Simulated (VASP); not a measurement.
# Hf5S9 (a cell with a defect) in VASP: a series of runs, part 2 of 2

VASP 6.6.1.

## Step 4: Relaxation of the atoms, PBE+D3(BJ) (with an interstitial atom)

The input, INCAR:

```
SYSTEM = Hf5S9
  ALGO = Normal
  EDIFF = 1E-6
  EDIFFG = -0.025
  ENCUT = 520
  GGA = PE
  IBRION = 2
  ISIF = 2
  ISMEAR = 0
  IVDW = 12
  LASPH = .TRUE.
  LCHARG = .FALSE.
  LREAL = Auto
  LUSENCCL = .FALSE.
  LWAVE = .FALSE.
  NELECT = 206.0
  NELM = 80
  NSW = 65
  PREC = Accurate
  SIGMA = 0.01
```

The input, KPOINTS:

```
Automatic mesh
0
Gamma
  2 2 2
  0.5 0.5 0.5
```

The input, POSCAR:

```
Hf5S9
1.0
    0.0000000000      6.2455376308     -5.7703876601
    5.4087942486     -3.1227688154     -5.7703876601
   -5.4087942486     -3.1227688154     -5.7703876601
Hf S
10 18
Direct
   -0.0069088164      0.3156591484      0.6597430736
    0.3527985673      0.0209745681      0.6645958952
   -0.0069268430      0.6612633461      0.3140732800
    0.6474649270      0.6612905690      0.6598006779
    0.3349089805      0.3252761883      0.3237783365
   -0.0020437417      0.0210302511      1.0194880729
    0.6571233492      0.0030734319      0.3238054157
    0.3528477458      0.6661550529      1.0195091657
    0.6571421845      0.3253192268      1.0015715189
    1.0246381388      0.6938571869      0.6853869435
    0.8519877539      0.2063269141      0.2048686064
    0.1923460101      0.8605486583      0.2067444694
    0.8512031758      0.5238144961      0.8641431574
    0.5381676632      0.5201271291      0.2048446971
    0.1923631199      0.2082436286      0.8590178111
    0.8558365843      0.8651035610      0.5194325359
    0.5400606516      0.8605661714      0.8590218446
    0.1995443586      0.5204627475      0.5177474920
    0.5381524049      0.2063243523      0.5186856841
    0.1439801560      0.1269991923      0.4715908196
    0.4588508536      0.8121442809      0.4715917388
    0.1440083047      0.4730772650      0.1255050636
    0.8006305318      0.4688360396      0.4673265750
    0.4624285058      0.1305816971      0.1290745525
    0.1554176958      0.8290606319      0.8281794112
    0.8048858131      0.8121907824      0.1255141011
    0.4588732973      0.4730888139      0.8106654426
    0.8049172220      0.1270308466      0.8106735013
```

Potentials or basis: VASP PAW PBE potentials, release 64 (Hf_pv, S).

The run is started by

```
$ cat potpaw_PBE.64/Hf_pv/POTCAR potpaw_PBE.64/S/POTCAR > POTCAR
$ mpirun -np 1 vasp_std > vasp.out
```

OUTCAR:

```text
SYSTEM = Hf5S9
   EDIFF = 1E-6
   EDIFFG = -0.025
   ENCUT = 520
   GGA = PE
   IBRION = 2
   ISIF = 2
   ISMEAR = 0
   IVDW = 12
   LASPH = .TRUE.
   LREAL = Auto
   NELECT = 206.0
   NELM = 80
   NSW = 65
   PREC = Accurate
 IVDW          = 12

 ion  position               nearest neighbor table
   1  0.993  0.316  0.660-  20 2.49  28 2.49  23 2.54  15 2.55  18 2.67  13 2.68  10 3.33   6 3.57
                             2 3.57   9 3.67   5 3.67   4 3.74   3 3.74
   2  0.353  0.021  0.665-  19 2.44  17 2.54  15 2.54  20 2.57  21 2.57  25 2.59   7 3.50   5 3.50
                             4 3.57   1 3.57   8 3.84   6 3.84
   3  0.993  0.661  0.314-  26 2.49  22 2.49  23 2.54  12 2.55  16 2.65  18 2.66  10 3.29   8 3.57
                             6 3.57   7 3.67   5 3.67   1 3.74   4 3.74
   4  0.647  0.661  0.660-  27 2.49  21 2.49  23 2.54  17 2.55  13 2.64  16 2.67  10 3.32   8 3.57
                             2 3.57   9 3.67   7 3.67   1 3.74   3 3.74
   5  0.335  0.325  0.324-  24 2.52  18 2.53  22 2.55  20 2.55  14 2.56  19 2.56   7 3.49   9 3.49
                             2 3.50   8 3.50   1 3.67   3 3.67
   6  0.998  0.021  0.019-  11 2.44  15 2.54  12 2.54  25 2.54  28 2.57  26 2.57   9 3.50   7 3.50
                             3 3.57   1 3.57   2 3.84   8 3.84
   7  0.657  0.003  0.324-  24 2.52  26 2.55  21 2.55  11 2.56  19 2.56  16 2.56   5 3.49   9 3.49
                             2 3.50   6 3.50   3 3.67   4 3.67
   8  0.353  0.666  0.020-  14 2.44  17 2.54  12 2.54  27 2.57  22 2.57  25 2.58   9 3.50   5 3.50
                             4 3.57   3 3.57   2 3.84   6 3.84
   9  0.657  0.325  0.002-  24 2.52  13 2.55  27 2.55  28 2.55  14 2.56  11 2.56   5 3.49   7 3.49
                             6 3.50   8 3.50   4 3.67   1 3.67
  10  0.025  0.694  0.685-  16 2.32  25 2.36  18 2.36  13 2.39   3 3.29   4 3.32   1 3.33
  11  0.852  0.206  0.205-   6 2.44   7 2.56   9 2.56
  12  0.192  0.861  0.207-   8 2.54   6 2.54   3 2.55
  13  0.851  0.524  0.864-  10 2.39   9 2.55   4 2.64   1 2.68
  14  0.538  0.520  0.205-   8 2.44   9 2.56   5 2.56
  15  0.192  0.208  0.859-   6 2.54   2 2.54   1 2.55
  16  0.856  0.865  0.519-  10 2.32   7 2.56   3 2.65   4 2.67
  17  0.540  0.861  0.859-   8 2.54   2 2.54   4 2.55
  18  0.200  0.520  0.518-  10 2.36   5 2.53   3 2.66   1 2.67
  19  0.538  0.206  0.519-   2 2.44   7 2.56   5 2.56
  20  0.144  0.127  0.472-   1 2.49   5 2.55   2 2.57
  21  0.459  0.812  0.472-   4 2.49   7 2.55   2 2.57
  22  0.144  0.473  0.126-   3 2.49   5 2.55   8 2.57
  23  0.801  0.469  0.467-   1 2.54   3 2.54   4 2.54
  24  0.462  0.131  0.129-   5 2.52   7 2.52   9 2.52
  25  0.155  0.829  0.828-  10 2.36   6 2.54   8 2.58   2 2.59
  26  0.805  0.812  0.126-   3 2.49   7 2.55   6 2.57
  27  0.459  0.473  0.811-   4 2.49   9 2.55   8 2.57
  28  0.805  0.127  0.811-   1 2.49   9 2.55   6 2.57

  LATTYP: Found a trigonal (rhomboedric) cell.
 ALAT       =     8.5031825833
 COS(alpha) =     0.1907775758

  Lattice vectors:

 A1 = (   0.0000000000,   6.2455376308,  -5.7703876601)
 A2 = (   5.4087942486,  -3.1227688154,  -5.7703876601)
 A3 = (  -5.4087942486,  -3.1227688154,  -5.7703876601)

Analysis of symmetry for initial positions (statically):
=====================================================================
 Subroutine PRICEL returns:
 Original cell was already a primitive cell.

 Routine SETGRP: Setting up the symmetry group for a
 trigonal (rhombohedral) supercell.

 Subroutine GETGRP returns: Found  1 space group operations
 (whereof  1 operations were pure point group operations)
 out of a pool of 12 trial point group operations.

The static configuration has the point symmetry C_1 .

Analysis of symmetry for dynamics (positions and initial velocities):
[... 115 lines left out ...]

 Found      4 irreducible k-points:

 Following reciprocal coordinates:
            Coordinates               Weight
  0.250000  0.250000  0.250000      2.000000
 -0.250000  0.250000  0.250000      2.000000
  0.250000 -0.250000  0.250000      2.000000
  0.250000  0.250000 -0.250000      2.000000
   k-points           NKPTS =      4   k-points in BZ     NKDIM =      4   number of bands    NBANDS=    123
   number of dos      NEDOS =    301   number of ions     NIONS =     28
   total plane-waves  NPLWV = 262144
   dimension x,y,z NGX =    64 NGY =   64 NGZ =   64
   dimension x,y,z NGXF=   128 NGYF=  128 NGZF=  128
   ions per type =              10  18
   NGX,Y,Z   is equivalent  to a cutoff of  12.51, 12.51, 12.51 a.u.
   NGXF,Y,Z  is equivalent  to a cutoff of  25.03, 25.03, 25.03 a.u.
 SYSTEM =  Hf5S9
   PREC   = accura    normal or accurate (medium, high low for compatibility)
   ISTART =      0    job   : 0-new  1-cont  2-samecut
   ICHARG =      2    charge: 1-file 2-atom 10-const
   ISPIN  =      1    spin polarized calculation?
   LNONCOLLINEAR =      F non collinear calculations
   LSORBIT =      F    spin-orbit coupling
   LASPH  =      T    aspherical Exc in radial PAW
   ENCUT  =  520.0 eV  38.22 Ry    6.18 a.u.  15.81 15.81 15.81*2*pi/ulx,y,z
   NELM   =     80;   NELMIN=  2; NELMDL= -5     # of ELM steps
   EDIFF  = 0.1E-05   stopping-criterion for ELM
   LREAL  =      T    real-space projection
   EDIFFG = -.3E-01   stopping-criterion for IOM
   NSW    =     65    number of steps for IOM
   IBRION =      2    ionic relax: 0-MD 1-quasi-New 2-CG
   NFREE  =      1    steps in history (QN), initial steepest desc. (CG)
   ISIF   =      2    stress and relaxation
   ISYM   =      2    0-nonsym 1-usesym 2-fastsym
   POTIM  = 0.5000    time-step for ionic-motion
   TEBEG  =    0.0;   TEEND  =   0.0 temperature during run
   PSTRESS=    0.0 pullay stress
   NELECT =     206.0000    total number of electrons
   NUPDOWN=      -1.0000    fix difference up-down
   EMIN   =  10.00;   EMAX   =-10.00  energy-range for DOS
   EFERMI =   0.00;   METHOD = LEGACY
   ISMEAR =     0;   SIGMA  =   0.01  broadening in eV -4-tet -1-fermi 0-gaus
   EFERMI_NEDOS =   21; number of points for ismear=-14 and -15
   IALGO  =     38    algorithm
   IMIX   =      4    mixing-type and parameters
     AMIX     =   0.40;   BMIX     =  1.00
     AMIX_MAG =   1.60;   BMIX_MAG =  1.00
  volume/ion in A,a.u.               =      20.89       140.94
  Fermi-wavevector in a.u.,A,eV,Ry     =   1.156197  2.184895 18.188143  1.336791
  Thomas-Fermi vector in A             =   2.292819
   LORBIT       =      0    0 simple, 1 ext, 2 COOP (PROOUT), +10 PAW based schemes
   GGA     = PE    functional components
   LHFCALC =     F    Hartree Fock is set to
   AEXX    =    0.0000 exact exchange contribution
   IVDW    =    12    specifies the selected vdW correction
   LEPSILON=     F    determine dielectric tensor
   LRPA    =     F    only Hartree local field effects (RPA)
 conjugate gradient relaxation of ions
 non-spin polarized calculation
 Gauss-broadening in eV      SIGMA  =   0.01
  energy-cutoff  :      520.00
  volume of cell :      584.79
 maximum number of plane-waves:     15755
   NGX = 31   NGY = 31   NGZ = 31

--------------------------------------- Ionic step        1  -------------------------------------------

 number of electron     205.9999998 magnetization

 Free energy of the ion-electron system (eV)
  ---------------------------------------------------
  ext. energy  EPLUGINS =         0.00000000
  ---------------------------------------------------
  free energy    TOTEN  =      -225.58431716 eV

  energy without entropy =     -225.57974706  energy(sigma->0) =     -225.58203211

------------------------ aborting loop because EDIFF is reached ----------------------------------------

 Edisp (eV)  -10.05557

 E8    (eV) :    -4.3898
[... 183 lines left out ...]
  FREE ENERGIE OF THE ION-ELECTRON SYSTEM (eV)
  ---------------------------------------------------
  free  energy   TOTEN  =      -235.6914235827 eV

  energy  without entropy=     -235.6874750041  energy(sigma->0) =     -235.68944929

[... ionic steps 4 to 13 ...]

--------------------------------------- Ionic step       14  -------------------------------------------

 number of electron     206.0000000 magnetization

------------------------ aborting loop because EDIFF is reached ----------------------------------------
[... 127 lines left out ...]
--------------------------------------- Ionic step       16  -------------------------------------------

 number of electron     206.0000000 magnetization

 Free energy of the ion-electron system (eV)
  ---------------------------------------------------
  ext. energy  EPLUGINS =         0.00000000
  ---------------------------------------------------
  free energy    TOTEN  =      -225.66269518 eV

  energy without entropy =     -225.66239225  energy(sigma->0) =     -225.66254371

 E-fermi :   4.9334     XC(G=0): -10.0116

 val. band max:        4.9160716222   @ k =   0.2500   0.2500  -0.2500
 cond. band min:       4.9500157035   @ k =   0.2500   0.2500   0.2500
 fundamental gap:      0.0339440812
 Fermi energy:         4.9333870919

 k-point     1 :       0.2500    0.2500    0.2500
  band No.  band energies     occupation
      1     -26.8560      2.00000
      2     -26.8552      2.00000
      3     -26.8538      2.00000
      4     -26.6204      2.00000
      5     -26.6168      2.00000
      6     -26.6153      2.00000
[... 461 lines left out ...]
    114       6.6515      0.00000
    115       6.6668      0.00000
 [bands above 115 left out]

------------------------ aborting loop because EDIFF is reached ----------------------------------------

 Edisp (eV)  -10.05526

 E8    (eV) :    -4.3899
[... 51 lines left out ...]
  FREE ENERGIE OF THE ION-ELECTRON SYSTEM (eV)
  ---------------------------------------------------
  free  energy   TOTEN  =      -235.7179583447 eV

  energy  without entropy=     -235.7176554131  energy(sigma->0) =     -235.71780688

 reached required accuracy - stopping structural energy minimisation
```

It took 17 min on 1 × NVIDIA H100 80GB with 1 thread of AMD EPYC 7R13 (Zen 3), shared host; peak memory 1.6 GiB.

Results:

* Free energy: -235.7180 eV
* Energy gained by relaxing: 2.8 meV/atom
* Ionic steps: 16
* Largest force after relaxing: 0.023 eV/Å
* Dispersion energy per atom: -0.359 eV

Forces on the atoms (eV/Å):
```
Hf  -0.005  0.001  0.002
Hf   0.003  0.003  0.000
Hf   0.002 -0.001 -0.001
Hf   0.002 -0.004  0.001
Hf  -0.001  0.000 -0.006
Hf   0.000 -0.005  0.001
Hf  -0.005 -0.001 -0.002
Hf  -0.004  0.002 -0.001
Hf   0.002 -0.003  0.002
Hf  -0.005 -0.014  0.016
S    0.002  0.006  0.003
S    0.003 -0.002 -0.003
S    0.007  0.005 -0.001
S    0.006 -0.002  0.003
S   -0.001 -0.003 -0.001
S    0.000  0.002  0.001
S   -0.001  0.001 -0.002
S   -0.002  0.006  0.004
S   -0.006 -0.002  0.001
S    0.002  0.001 -0.004
S   -0.002  0.001 -0.001
S    0.002  0.003  0.001
S    0.001  0.002  0.002
S   -0.001 -0.003  0.007
S    0.002  0.006 -0.022
S    0.005  0.003  0.000
S   -0.001 -0.002  0.001
S   -0.006  0.000 -0.001
```

The path:
| step | energy change (eV) | largest force (eV/Å) | pressure (GPa) |
| --- | --- | --- | --- |
| 1 | 0.0000 | 0.9525 | -4.08 |
| 2 | -0.0475 | 0.5185 | -3.78 |
| 3 | -0.0515 | 0.2595 | -3.86 |
| 4 | -0.0636 | 0.1518 | -3.66 |
| 5 | -0.0646 | 0.1805 | -3.58 |
| 6 | -0.0697 | 0.0981 | -3.57 |
| 7 | -0.0699 | 0.1159 | -3.57 |
| 8 | -0.0731 | 0.0987 | -3.62 |
| 9 | -0.0737 | 0.0866 | -3.66 |
| 10 | -0.0760 | 0.0432 | -3.70 |
| 11 | -0.0762 | 0.0516 | -3.71 |
| 12 | -0.0773 | 0.0317 | -3.71 |
| 13 | -0.0775 | 0.0409 | -3.70 |
| 14 | -0.0780 | 0.0274 | -3.70 |
| 15 | -0.0780 | 0.0265 | -3.70 |
| 16 | -0.0781 | 0.0226 | -3.70 |

Final structure:
```
Hf S
1.0
     0.00000    6.24554   -5.77039
     5.40879   -3.12277   -5.77039
    -5.40879   -3.12277   -5.77039
Hf S
10 18
Cartesian
  -1.8615 3.1580 -11.3155
  -3.4890 0.0566 -6.0182
  1.8827 3.1584 -11.3121
  0.0100 -0.0844 -11.3140
  0.0095 0.0793 -5.6722
  0.0103 -0.1288 -0.2507
  -1.7194 3.0752 -5.6749
  3.5085 0.0578 -6.0198
  1.7407 3.0769 -5.6781
  0.0119 -4.1659 -8.1280
  0.0091 4.0295 -7.2867
  3.5151 -2.1436 -7.2645
  -1.8436 1.0061 -12.9099
  1.6999 1.0994 -7.2848
  -3.4964 -2.1433 -7.2659
  1.8652 1.0060 -12.9074
  0.0101 -1.9721 -13.0348
  0.0113 -2.0251 -7.1366
  -1.6810 1.0992 -7.2840
  -1.8615 -0.9577 -4.3025
  1.8563 -1.1478 -10.0739
  1.8799 -0.9568 -4.3028
  0.0094 2.0774 -9.9999
  0.0117 2.0789 -4.1563
  0.0085 -4.1701 -10.4734
  3.7263 2.0893 -10.0746
  -1.8368 -1.1472 -10.0752
  -3.7057 2.0909 -10.0760
```

Caveat: the cell carries a net charge on a neutralising background, which shifts energy and pressure; the cell differs from its parent crystal (with an interstitial atom); the cell is charged against a uniform background, so pressure and absolute levels hang on convention; spin-orbit coupling is left out, which moves the levels of the heavy elements.
